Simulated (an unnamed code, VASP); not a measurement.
**MoS2: VASP beside the unnamed code**

File INCAR:

```
SYSTEM = MoS2
PREC = Accurate
ENCUT = 520
EDIFF = 1E-7
ISMEAR = 0
SIGMA = 0.05
LREAL = .FALSE.
LASPH = .TRUE.
NELM = 60
ALGO = Normal
ISIF = 2
LWAVE = .FALSE.
LCHARG = .TRUE.
GGA = PE
IVDW = 12
LELF = .TRUE.
LVHAR = .TRUE.
NBANDS = 20
```

The input KPOINTS:

```
Automatic mesh
0
G
  12 12 12
  0 0 0
```

The input POSCAR:

```
MoS2
1.0
    1.5764743789      0.9101779070      5.9965349857
   -1.5764743789      0.9101779070      5.9965349857
    0.0000000000     -1.8203558141      5.9965349857
Mo S
1 2
Direct
    0.0366535453      0.0366535453     -0.0732552762
    0.6986248109      0.6986248109      0.8634277564
    0.5250119264      0.5250119264      0.6891469543
```

Input for the unnamed code:

```yaml
crystal:
  lattice:
    - [1.5764743789, 0.910177907, 5.9965349857]
    - [-1.5764743789, 0.910177907, 5.9965349857]
    - [0.0, -1.8203558141, 5.9965349857]
  atoms:
    - { symbol: Mo, position: [0.0366535453, 0.0366535453, -0.0732552762] }
    - { symbol: S, position: [0.6986248109, 0.6986248109, 0.8634277564] }
    - { symbol: S, position: [0.5250119264, 0.5250119264, 0.6891469543] }
basis:
  ecutwfc: 420
kpoints:
  mp_grid: { grid: [12, 12, 12] }
hamiltonian:
  xc: pbe
  dispersion: d3bj
scf:
  occupations: { method: gaussian, width: 0.05 }
output:
  forces: true
  stress: true
  eigenvalues: true
```

Change from the starting cell: mode 6 (380.0 1/cm) frozen in, largest displacement -0.300 Å.

Alike in both runs: task single point; functional PBE; dispersion D3(BJ); k mesh 12 × 12 × 12; occupations gaussian, width 0.05 eV; no spin polarisation.

|  | VASP | unnamed code |
| --- | --- | --- |
| version | VASP 6.6.1 | unnamed code |
| potentials or method | VASP PAW PBE potentials, release 64 (Mo_sv, S) | scalar-relativistic, plane waves, PAW |
| plane-wave cutoff (eV) | 520 | 420 |
| valence electrons in the cell | 26 | 26 |

VASP gave:

| Item | Value |
| --- | --- |
| gap on the k mesh at the Fermi level (eV) | none |
| pressure (GPa) | 11.8 |
| traceless stress, the component that is largest in VASP (GPa) | -13.88 |
| rms of the force components (eV/Å) | 2.798 |

Which values does the unnamed code return?

gap on the k mesh at the Fermi level (eV): none; pressure (GPa): 12.0; traceless stress, the component that is largest in VASP (GPa): -13.98; rms of the force components (eV/Å): 2.801.

Atom by atom the forces differ by 0.011 eV/Å (rms over components). A gap of «none» marks a metal or a gap that the smearing closes.

Cost of the runs:

|  | VASP | unnamed code |
| --- | --- | --- |
| wall time | not given | 43 s |
| run on | 1 core | 2 threads |
| processor | AMD EPYC 9R45 (Zen 5) | Intel Xeon at 2.5 GHz (Skylake/Cascade Lake) |
| launch command | `mpirun -np 1 vasp_std > vasp.out` | `dft run input.yaml --threads 2 --pin off --max-ram 5120MiB --backend cpu --events-out ev --progress --plain --runs-dir out` |

Each run was timed once on a shared host, so it is rough. A time includes anything else that the run computed. The unnamed code was a development build. These times show the scale of the cost.
